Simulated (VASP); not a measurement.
# CdS (F-43m) in VASP: a series of runs

The runs below take CdS through single point, with LDA.

Everything below comes from runs of VASP 6.6.1. Logs are shortened: lines on timing, memory, paths and dates and some standing lists are left out, and cuts for length are marked.

## Step 1: The cell of the first run

The structure is cubic, space group F-43m (No. 216). The conventional cell has a = 5.756 Å, b = 5.756 Å, c = 5.756 Å, α = 90.00°, β = 90.00°, γ = 90.00°. Cd (site symmetry -43m) has 4 S at 2.49 Å within 3.3 Å. Within 3.3 Å of S (site symmetry -43m) lie 4 Cd at 2.49 Å.

## Step 2: Single point, LDA

The input, INCAR:

```
SYSTEM = CdS
PREC = Accurate
ENCUT = 500
EDIFF = 1E-6
ISMEAR = 0
SIGMA = 0.02
LREAL = .FALSE.
LASPH = .TRUE.
NELM = 120
ALGO = Normal
ISIF = 2
LWAVE = .FALSE.
LCHARG = .TRUE.
GGA = CA
LELF = .TRUE.
LVHAR = .TRUE.
NBANDS = 16
GGA_COMPAT = .FALSE.
```

The input, KPOINTS:

```
regular mesh
0
G
  8 8 8
  0 0 0
```

The input, POSCAR:

```
CdS
1.0
    0.0000000000      2.8782481603      2.8782481603
    2.8782481603      0.0000000000      2.8782481603
    2.8782481603      2.8782481603      0.0000000000
Cd S
1 1
Direct
    0.0000000000      0.0000000000      0.0000000000
    0.2500000000      0.2500000000      0.2500000000
```

Potentials or basis: VASP PAW LDA potentials, release 64 (Cd, S).

Command:

```console
cat potpaw_LDA.64/Cd/POTCAR potpaw_LDA.64/S/POTCAR > POTCAR
mpirun -np 1 vasp_std > vasp.out
```

OUTCAR:

```text
SYSTEM = CdS
   PREC = Accurate
   ENCUT = 500
   EDIFF = 1E-6
   ISMEAR = 0
   LREAL = .FALSE.
   LASPH = .TRUE.
   NELM = 120
   ISIF = 2
   GGA = CA

 ion  position               nearest neighbor table
   1  0.000  0.000  0.000-   2 2.49   2 2.49   2 2.49   2 2.49
   2  0.250  0.250  0.250-   1 2.49   1 2.49   1 2.49   1 2.49

  LATTYP: Found a face centered cubic cell.
 ALAT       =     5.7564963206

  Lattice vectors:

 A1 = (   0.0000000000,   2.8782481603,   2.8782481603)
 A2 = (   2.8782481603,   0.0000000000,   2.8782481603)
 A3 = (   2.8782481603,   2.8782481603,   0.0000000000)

Analysis of symmetry for initial positions (statically):
=====================================================================
 Subroutine PRICEL returns:
 Original cell was already a primitive cell.

 Routine SETGRP: Setting up the symmetry group for a
 face centered cubic supercell.

 Subroutine GETGRP returns: Found 24 space group operations
 (whereof 24 operations were pure point group operations)
 out of a pool of 48 trial point group operations.

The static configuration has the point symmetry T_d .

Analysis of symmetry for dynamics (positions and initial velocities):
=====================================================================
 Subroutine PRICEL returns:
 Original cell was already a primitive cell.

 Routine SETGRP: Setting up the symmetry group for a
 face centered cubic supercell.

 Subroutine GETGRP returns: Found 24 space group operations
 (whereof 24 operations were pure point group operations)
 out of a pool of 48 trial point group operations.

The dynamic configuration has the point symmetry T_d .

 Subroutine INISYM returns: Found 24 space group operations
 (whereof 24 operations are pure point group operations),
 and found     1 'primitive' translations

----------------------------------------------------------------------------------------

                                     Primitive cell

  volume of cell :      47.6886

  direct lattice vectors                    reciprocal lattice vectors
     0.000000000  2.878248160  2.878248160    -0.173716779  0.173716779  0.173716779
     2.878248160  0.000000000  2.878248160     0.173716779 -0.173716779  0.173716779
     2.878248160  2.878248160  0.000000000     0.173716779  0.173716779 -0.173716779

  length of vectors
     4.070457584  4.070457584  4.070457584     0.300886288  0.300886288  0.300886288

  position of ions in fractional coordinates (direct lattice)
[... 79 lines left out ...]
   EDIFF  = 0.1E-05   stopping-criterion for ELM
   LREAL  =      F    real-space projection
   EDIFFG = 0.1E-04   stopping-criterion for IOM
   NSW    =      0    number of steps for IOM
   IBRION =     -1    ionic relax: 0-MD 1-quasi-New 2-CG
   NFREE  =      0    steps in history (QN), initial steepest desc. (CG)
   ISIF   =      2    stress and relaxation
   ISYM   =      2    0-nonsym 1-usesym 2-fastsym
   POTIM  = 0.5000    time-step for ionic-motion
   TEBEG  =    0.0;   TEEND  =   0.0 temperature during run
   PSTRESS=    0.0 pullay stress
   NELECT =      18.0000    total number of electrons
   NUPDOWN=      -1.0000    fix difference up-down
   EMIN   =  10.00;   EMAX   =-10.00  energy-range for DOS
   EFERMI =   0.00;   METHOD = LEGACY
   ISMEAR =     0;   SIGMA  =   0.02  broadening in eV -4-tet -1-fermi 0-gaus
   EFERMI_NEDOS =   21; number of points for ismear=-14 and -15
   IALGO  =     38    algorithm
   IMIX   =      4    mixing-type and parameters
     AMIX     =   0.40;   BMIX     =  1.00
     AMIX_MAG =   1.60;   BMIX_MAG =  1.00
  volume/ion in A,a.u.               =      23.84       160.91
  Fermi-wavevector in a.u.,A,eV,Ry     =   1.183116  2.235766 19.044947  1.399764
  Thomas-Fermi vector in A             =   2.319357
   LORBIT       =      0    0 simple, 1 ext, 2 COOP (PROOUT), +10 PAW based schemes
   GGA     = CA    functional components
   LHFCALC =     F    Hartree Fock is set to
   AEXX    =    0.0000 exact exchange contribution
   IVDW    =     0    specifies the selected vdW correction
   LEPSILON=     F    determine dielectric tensor
   LRPA    =     F    only Hartree local field effects (RPA)
 non-spin polarized calculation
 Gauss-broadening in eV      SIGMA  =   0.02
  energy-cutoff  :      500.00
  volume of cell :       47.69
 maximum number of plane-waves:      1243
 NGX is ok and might be reduce to    30

 number of electron      18.0000008 magnetization

 Free energy of the ion-electron system (eV)
  ---------------------------------------------------
  ext. energy  EPLUGINS =         0.00000000
  ---------------------------------------------------
  free energy    TOTEN  =        -7.40659686 eV

  energy without entropy =       -7.40659686  energy(sigma->0) =       -7.40659686

 E-fermi :   1.5882     XC(G=0):  -9.7671

 val. band max:        1.4834871733   @ k =   0.0000   0.0000   0.0000
 cond. band min:       2.4608294927   @ k =   0.0000   0.0000   0.0000
 fundamental gap:      0.9773423194
 Fermi energy:         1.5882308150

 k-point     1 :       0.0000    0.0000    0.0000
  band No.  band energies     occupation
      1     -11.1274      2.00000
      2      -6.4545      2.00000
      3      -6.4545      2.00000
      4      -6.4545      2.00000
      5      -5.9139      2.00000
      6      -5.9139      2.00000
[... 433 lines left out ...]
      3      -6.2292      2.00000
      4      -5.9483      2.00000
      5      -5.8847      2.00000
      6      -5.3613      2.00000
[... 8 lines left out ...]
     15      13.7124      0.00000
     16      14.6918      0.00000

 [... further k-points ...]

------------------------ aborting loop because EDIFF is reached ----------------------------------------

  FORCE on cell =-STRESS in cart. coord.  units (eV):
  Direction    XX          YY          ZZ          XY          YZ          ZX
  --------------------------------------------------------------------------------------
  -------------------------------------------------------------------------------------
  Total        0.1639376      0.1639376      0.1639376      0.0000000      0.0000000      0.0000000
  in kB        5.5077514      5.5077514      5.5077514      0.0000000      0.0000000      0.0000000
  external PRESSURE =       5.5077514 kB  Pullay stress =       0.0000000 kB

 VOLUME and BASIS-vectors are now :
 -----------------------------------------------------------------------------
  energy-cutoff  :      500.00
  volume of cell :       47.69
      direct lattice vectors                 reciprocal lattice vectors
     0.000000000  2.878248160  2.878248160    -0.173716779  0.173716779  0.173716779
     2.878248160  0.000000000  2.878248160     0.173716779 -0.173716779  0.173716779
     2.878248160  2.878248160  0.000000000     0.173716779  0.173716779 -0.173716779

 POSITION                                       TOTAL-FORCE (eV/Angst)
 -----------------------------------------------------------------------------------
      0.00000      0.00000      0.00000        -0.000000     -0.000000     -0.000000
      1.43912      1.43912      1.43912         0.000000      0.000000      0.000000
 -----------------------------------------------------------------------------------
    total drift:                               -0.000000     -0.000000     -0.000000

  FREE ENERGIE OF THE ION-ELECTRON SYSTEM (eV)
  ---------------------------------------------------
  free  energy   TOTEN  =        -7.4065968560 eV

  energy  without entropy=       -7.4065968560  energy(sigma->0) =       -7.40659686
```

Run time: 22 s. Hardware: 1 thread of Intel Xeon 8481C, shared host; peak memory 0.16 GiB.

What came out:

```
Free energy            : -7.4066 eV
Pressure               : 0.6 GPa
Band gap on the k mesh : 0.98 eV
```

## Step 3: Single point, LDA

The input, INCAR:

```
PREC = Accurate ; ENCUT = 500
EDIFF = 1E-6 ; ISMEAR = 0
SIGMA = 0.02 ; LREAL = False
LASPH = True ; NELM = 120
ALGO = Normal ; ISIF = 2
LWAVE = False ; LCHARG = False
GGA = CA ; NBANDS = 16
GGA_COMPAT = False
```

The input, KPOINTS:

```
Automatic mesh
0
Gamma
  8 8 8
```

POSCAR is that of step 2.

Potentials or basis: VASP PAW LDA potentials, release 64 (Cd, S).

Command:

```console
cat potpaw_LDA.64/Cd/POTCAR potpaw_LDA.64/S/POTCAR > POTCAR
mpirun -np 1 vasp_std > vasp.out
```

It took 36 s on 1 thread of Intel Xeon 8481C, shared host; peak memory 0.15 GiB.

The run converged. Its results:

| Property | Result |
| --- | --- |
| Free energy | -7.4066 eV |
| Pressure | 0.6 GPa |
| Band gap on the k mesh | 0.98 eV |

Levels at points of the mesh, in eV from the valence-band top:
```csv
k point,band 6,band 7,band 8,band 9,band 10,band 11,band 12,band 13
"(0.00, 0.00, 0.00)",-7.40,0.00,0.00,0.00,0.98,6.35,6.35,6.35
"(0.50, 0.00, 0.00)",-6.98,-4.77,-0.83,-0.83,2.84,6.84,6.84,7.34
"(0.50, 0.50, 0.00)",-6.91,-4.23,-2.07,-2.07,3.24,4.21,9.13,10.78
```
